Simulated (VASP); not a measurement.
Set up this calculation in VASP 6.6.1, as the native input.

| Item | Value |
| --- | --- |
| Task | single point |
| Functional | PBE |
| Potentials or basis | VASP PAW PBE potentials, release 64 (Al) |
| Cutoff | 520 eV |
| k mesh | 28 × 28 × 28 |
| Occupations | gaussian, width 0.15 eV |
| Spin | no spin polarisation |
| Dipole correction | no |
| Further INCAR settings | ALGO = Fast; EDIFF = 1e-06; NBANDS = 8 |

The structure of Al lies in POSCAR:

```
Al
1.0
   -2.3775910395      1.6982793139      1.6982793139
    1.6982793139     -2.3775910395      1.6982793139
    1.6982793139      1.6982793139     -2.3775910395
Al
1
Direct
    0.0000000000      0.0000000000      0.0000000000
```

This cell differs from its parent crystal: ratio of the length along [111] to the lengths across it x 0.5, volume and fractional coordinates fixed.

The input as run:

INCAR

```
  ALGO = Fast
  EDIFF = 1E-6
  ENCUT = 520
  GGA = PE
  ISIF = 2
  ISMEAR = 0
  LASPH = True
  LCHARG = True
  LELF = True
  LREAL = False
  LVHAR = True
  LWAVE = False
  NBANDS = 8
  NELM = 100
  PREC = Accurate
  SIGMA = 0.15
```

KPOINTS

```
k-points
0
Gamma
  28 28 28
```

Potentials or basis: VASP PAW PBE potentials, release 64 (Al).

Run with:

```console
$ cat potpaw_PBE.64/Al/POTCAR > POTCAR
$ mpirun -np 1 vasp_std > vasp.out
```

It gave:

```yaml
Pressure: 92.8 GPa
Band_gap_on_the_k_mesh: zero (an odd number of electrons rules out a gap without spin polarisation)
```

Caveat: the cell stands under pressure.

Wall time 7.2 min on 1 thread of Intel(R) Xeon(R) 6975P-C (Granite Rapids), on a shared host, peak memory 0.36 GiB.
